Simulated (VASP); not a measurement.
# CrBiF6 (R-3) in VASP: single point with r2SCAN+U

Aim: the single point of CrBiF6 with r2SCAN+U.

Program: VASP 6.6.1. These are calculated values, not measurements. Logs are shortened: lines on timing, memory, paths and dates and some standing lists are left out, and cuts for length are marked.

## Step 1: The cell of the first run

It takes space group R-3 (No. 148, trigonal). Conventional cell: a = 5.316 Å, b = 5.316 Å, c = 14.556 Å, α = 90.00°, β = 90.00°, γ = 120.00°. Within 3.0 Å of Bi (site symmetry -3) lie 6 F at 2.31 Å. Cr (site symmetry -3) has 6 F at 1.91 Å within 2.5 Å. F (site symmetry 1) has 1 Cr at 1.91 Å and 1 Bi at 2.31 Å within 2.5 Å.

## Step 2: Single point, r2SCAN+U

Input file POSCAR:

```
CrBiF6
1.0
    2.6578253400      4.6034885200      0.0000000000
   -2.6578253400      4.6034885200      0.0000000000
    0.0000000000     -3.0689926800      4.8520002600
Bi Cr F
1 1 6
Direct
    0.5000000000      0.5000000000      0.5000000000
    0.0000000000      0.0000000000      0.0000000000
    0.2200000000      0.6300000000      0.7750000000
    0.9250000000      0.2200000000      0.7750000000
    0.6300000000      0.9250000000      0.7750000000
    0.7800000000      0.3700000000      0.2250000000
    0.0750000000      0.7800000000      0.2250000000
    0.3700000000      0.0750000000      0.2250000000
```

Input file INCAR.step1:

```
  ALGO = Normal
  EDIFF = 1E-4
  ENCUT = 520
  GGA = PE
  ISMEAR = -1
  LASPH = True
  LCHARG = False
  LDAU = True
  LDAUJ = 0 0 0
  LDAUL = -1 2 -1
  LDAUTYPE = 2
  LDAUU = 0 5.5 0
  LMAXMIX = 4
  LREAL = False
  LWAVE = True
  NBANDS = 44
  NELM = 150
  PREC = Accurate
  SIGMA = 0.1
```

Input file INCAR.step2:

```
  ALGO = Normal
  EDIFF = 1E-6
  ENCUT = 520
  ISIF = 2
  ISMEAR = -1
  ISTART = 1
  LASPH = True
  LCHARG = False
  LDAU = True
  LDAUJ = 0 0 0
  LDAUL = -1 2 -1
  LDAUPRINT = 1
  LDAUTYPE = 2
  LDAUU = 0 5.5 0
  LMAXMIX = 4
  LMIXTAU = True
  LREAL = False
  LWAVE = False
  METAGGA = R2SCAN
  NBANDS = 44
  NELM = 150
  PREC = Accurate
  SIGMA = 0.1
```

Input file KPOINTS:

```
k-points
0
Gamma
  4 4 4
```

Potentials or basis: VASP PAW PBE potentials, release 64 (Bi_d, Cr_pv, F).

Run with:

```
$ cat potpaw_PBE.64/Bi_d/POTCAR potpaw_PBE.64/Cr_pv/POTCAR potpaw_PBE.64/F/POTCAR > POTCAR
$ cp INCAR.step1 INCAR
$ mpirun -np 1 vasp_std > vasp.out
$ cp INCAR.step2 INCAR
$ mpirun -np 1 vasp_std > vasp.out
```

OUTCAR:

```text
EDIFF = 1E-6
   ENCUT = 520
   ISIF = 2
   ISMEAR = -1
   ISTART = 1
   LASPH = True
   LREAL = False
   METAGGA = R2SCAN
   NELM = 150
   PREC = Accurate

 ion  position               nearest neighbor table
   1  0.500  0.500  0.500-   5 2.31   8 2.31   7 2.31   4 2.31   3 2.31   6 2.31
   2  0.000  0.000  0.000-   5 1.91   8 1.91   6 1.91   3 1.91   7 1.91   4 1.91
   3  0.220  0.630  0.775-   2 1.91   1 2.31
   4  0.925  0.220  0.775-   2 1.91   1 2.31
   5  0.630  0.925  0.775-   2 1.91   1 2.31
   6  0.780  0.370  0.225-   2 1.91   1 2.31
   7  0.075  0.780  0.225-   2 1.91   1 2.31
   8  0.370  0.075  0.225-   2 1.91   1 2.31

  LATTYP: Found a trigonal (rhomboedric) cell.
 ALAT       =     5.7411339946
 COS(alpha) =     0.5713651239

  Lattice vectors:

 A1 = (   2.6578253400,   1.5344958400,   4.8520002600)
 A2 = (  -2.6578253400,   1.5344958400,   4.8520002600)
 A3 = (   0.0000000000,  -3.0689926800,   4.8520002600)

Analysis of symmetry for initial positions (statically):
=====================================================================
 Subroutine PRICEL returns:
 Original cell was already a primitive cell.

 Routine SETGRP: Setting up the symmetry group for a
 trigonal (rhombohedral) supercell.

 Subroutine GETGRP returns: Found  6 space group operations
 (whereof  6 operations were pure point group operations)
 out of a pool of 12 trial point group operations.

The static configuration has the point symmetry S_6 .

Analysis of symmetry for dynamics (positions and initial velocities):
=====================================================================
 Subroutine PRICEL returns:
 Original cell was already a primitive cell.

 Routine SETGRP: Setting up the symmetry group for a
 trigonal (rhombohedral) supercell.

 Subroutine GETGRP returns: Found  6 space group operations
[... 160 lines left out ...]
 -0.2867  0.5265  0.0000 -0.0000  0.0357
 -0.0000  0.0000  0.0550 -0.0000  0.0000
  0.0357 -0.0000 -0.0000  0.5265  0.2867
 -0.0000  0.0357  0.0000  0.2867  0.4277

 occupancies and eigenvectors

  o =  0.0550  v =  0.0000 -0.0000  1.0000 -0.0000  0.0000  0.0000  0.0000  0.0000  0.0000  0.0000      0.0000  0.0000  0.0000  0.0000  0.0000  0.0000  0.0000  0.0000  0.0000  0.0000
  o =  0.0550  v =  0.0000  0.0000  0.0000  0.0000  0.0000  0.0000 -0.0000  1.0000 -0.0000  0.0000      0.0000  0.0000  0.0000  0.0000  0.0000  0.0000  0.0000  0.0000  0.0000  0.0000
  o =  0.1840  v = -0.5085 -0.4851 -0.0000 -0.4248  0.5707  0.0000  0.0000  0.0000  0.0000  0.0000      0.0000  0.0000  0.0000  0.0000  0.0000  0.0000  0.0000  0.0000  0.0000  0.0000
  o =  0.1840  v =  0.0000  0.0000  0.0000  0.0000  0.0000 -0.5085 -0.4851 -0.0000 -0.4248  0.5707      0.0000  0.0000  0.0000  0.0000  0.0000  0.0000  0.0000  0.0000  0.0000  0.0000
  o =  0.1840  v =  0.0000  0.0000  0.0000  0.0000  0.0000 -0.5707 -0.4248 -0.0000  0.4851 -0.5085      0.0000  0.0000  0.0000  0.0000  0.0000  0.0000  0.0000  0.0000  0.0000  0.0000
  o =  0.1840  v = -0.5707 -0.4248 -0.0000  0.4851 -0.5085  0.0000  0.0000  0.0000  0.0000  0.0000      0.0000  0.0000  0.0000  0.0000  0.0000  0.0000  0.0000  0.0000  0.0000  0.0000
  o =  0.7702  v =  0.0000  0.0000  0.0000  0.0000  0.0000 -0.4859  0.5095  0.0000 -0.5698 -0.4239      0.0000  0.0000  0.0000  0.0000  0.0000  0.0000  0.0000  0.0000  0.0000  0.0000
  o =  0.7702  v = -0.4859  0.5095  0.0000 -0.5698 -0.4239  0.0000  0.0000  0.0000  0.0000  0.0000      0.0000  0.0000  0.0000  0.0000  0.0000  0.0000  0.0000  0.0000  0.0000  0.0000
  o =  0.7702  v =  0.0000  0.0000  0.0000  0.0000  0.0000  0.4239 -0.5698 -0.0000 -0.5095 -0.4859      0.0000  0.0000  0.0000  0.0000  0.0000  0.0000  0.0000  0.0000  0.0000  0.0000
  o =  0.7702  v =  0.4239 -0.5698 -0.0000 -0.5095 -0.4859  0.0000  0.0000  0.0000  0.0000  0.0000      0.0000  0.0000  0.0000  0.0000  0.0000  0.0000  0.0000  0.0000  0.0000  0.0000

 number of electron      68.9999996 magnetization

 Free energy of the ion-electron system (eV)
  ---------------------------------------------------
  ext. energy  EPLUGINS =         0.00000000
  ---------------------------------------------------
  free energy    TOTEN  =      -107.21360066 eV

  energy without entropy =     -107.00881872  energy(sigma->0) =     -107.11120969

 E-fermi :   1.4507     XC(G=0):  -9.8063

 val. band max:        1.4317722626   @ k =  -0.2500   0.2500  -0.2500
 cond. band min:       1.4728396307   @ k =   0.5000   0.2500   0.2500
 fundamental gap:      0.0410673681
 Fermi energy:         1.4506526407

 k-point     1 :       0.0000    0.0000    0.0000
  band No.  band energies     occupation
      1     -43.4904      2.00000
      2     -42.8930      2.00000
      3     -42.8929      2.00000
      4     -23.1795      2.00000
      5     -23.1795      2.00000
      6     -23.1596      2.00000
[... 647 lines left out ...]
     43      10.4320      0.00000
     44      12.4455      0.00000

------------------------ aborting loop because EDIFF is reached ----------------------------------------

  FORCE on cell =-STRESS in cart. coord.  units (eV):
  Direction    XX          YY          ZZ          XY          YZ          ZX
  --------------------------------------------------------------------------------------
  -------------------------------------------------------------------------------------
  Total        0.4483873      0.4483873      0.3924085      0.0000978     -0.0000000     -0.0000000
  in kB        6.0506151      6.0506151      5.2952278      0.0013201     -0.0000004     -0.0000000
  external PRESSURE =       5.7988193 kB  Pullay stress =       0.0000000 kB

 VOLUME and BASIS-vectors are now :
 -----------------------------------------------------------------------------
  energy-cutoff  :      520.00
  volume of cell :      118.73
      direct lattice vectors                 reciprocal lattice vectors
     2.657825340  4.603488520  0.000000000     0.188123724  0.108613283  0.068700196
    -2.657825340  4.603488520  0.000000000    -0.188123724  0.108613283  0.068700196
     0.000000000 -3.068992680  4.852000260     0.000000000  0.000000000  0.206100566

 POSITION                                       TOTAL-FORCE (eV/Angst)
 -----------------------------------------------------------------------------------
      0.00000      3.06899      2.42600         0.000000     -0.000000     -0.000000
      0.00000      0.00000      0.00000         0.000000     -0.000000     -0.000000
     -1.08971      1.53450      3.76030         0.534526      0.178220     -0.510847
      1.87377      2.89253      3.76030        -0.421606      0.373803     -0.510847
     -0.78406      4.77996      3.76030        -0.112919     -0.552023     -0.510847
      1.08971      4.60349      1.09170        -0.534526     -0.178220      0.510847
     -1.87377      3.24546      1.09170         0.421606     -0.373803      0.510847
      0.78406      1.35803      1.09170         0.112919      0.552023      0.510847
 -----------------------------------------------------------------------------------
    total drift:                                0.000000     -0.000000      0.000000

  FREE ENERGIE OF THE ION-ELECTRON SYSTEM (eV)
  ---------------------------------------------------
  free  energy   TOTEN  =      -107.2136006562 eV

  energy  without entropy=     -107.0088187174  energy(sigma->0) =     -107.11120969
```

OSZICAR.step1:

```text
N       E                     dE             d eps       ncg     rms          rms(c)
DAV:   1     0.901894105222E+03    0.90189E+03   -0.37053E+04  1232   0.173E+03
DAV:   2     0.749579368722E+02   -0.82694E+03   -0.77744E+03  1344   0.498E+02
DAV:   3    -0.393244744426E+02   -0.11428E+03   -0.11227E+03  1296   0.199E+02
DAV:   4    -0.440788324366E+02   -0.47544E+01   -0.46681E+01  1416   0.427E+01
DAV:   5    -0.442550245485E+02   -0.17619E+00   -0.17508E+00  1648   0.800E+00    0.275E+01
DAV:   6    -0.485577967709E+02   -0.43028E+01   -0.20893E+02  1376   0.634E+01    0.453E+01
DAV:   7    -0.365376767130E+02    0.12020E+02   -0.49205E+01  1332   0.822E+01    0.842E+00
DAV:   8    -0.367019686234E+02   -0.16429E+00   -0.27539E+00  1460   0.134E+01    0.532E+00
DAV:   9    -0.372353078132E+02   -0.53334E+00   -0.61799E-01  1612   0.430E+00    0.358E+00
DAV:  10    -0.377255910507E+02   -0.49028E+00   -0.58496E-01  1384   0.416E+00    0.151E+00
DAV:  11    -0.377803427649E+02   -0.54752E-01   -0.11914E-01  1360   0.281E+00    0.107E+00
DAV:  12    -0.378033806152E+02   -0.23038E-01   -0.35577E-02  1344   0.786E-01    0.621E-01
DAV:  13    -0.378134507665E+02   -0.10070E-01   -0.51732E-02  1392   0.141E+00    0.217E-01
DAV:  14    -0.378141609185E+02   -0.71015E-03   -0.39319E-03  1556   0.425E-01    0.930E-02
DAV:  15    -0.378144072677E+02   -0.24635E-03   -0.75969E-04  1088   0.190E-01    0.393E-02
DAV:  16    -0.378144288624E+02   -0.21595E-04   -0.12336E-04   764   0.103E-01
   1 F= -.37814429E+02 E0= -.37711941E+02  d E =-.204976E+00
```

It took 4.5 min on 1 thread of Intel Xeon Platinum 8488C (Sapphire Rapids), shared host; peak memory 0.33 GiB.

What came out:

```
Free energy            : -107.2136 eV
Pressure               : 0.6 GPa
Largest force          : 0.761 eV/Å
Band gap on the k mesh : zero (an odd number of electrons rules out a gap without spin polarisation)
```

Forces in eV/Å, atoms in the order of the input:
```
Bi   0.000  0.000  0.000
Cr   0.000  0.000  0.000
F    0.535  0.178 -0.511
F   -0.422  0.374 -0.511
F   -0.113 -0.552 -0.511
F   -0.535 -0.178  0.511
F    0.422 -0.374  0.511
F    0.113  0.552  0.511
```

Eigenvalues of the final occupation matrices:
```tsv
site	spin	trace	eigenvalues
site 2 d	1	1.96	0.06 0.18 0.18 0.77 0.77
site 2 d	2	1.96	0.06 0.18 0.18 0.77 0.77
```

Caveat: the PAW data sets were made with another functional, which shifts forces and pressure a little; spin-orbit coupling is left out, which moves the levels of the heavy elements; an odd number of electrons without spin polarisation forces a metal; a magnetic or distorted state may lie lower; the run has no spin polarisation; U without spin polarisation on a metal has little footing. Spin polarisation is off, so any magnetic state and its effect on volume and gap are missing.
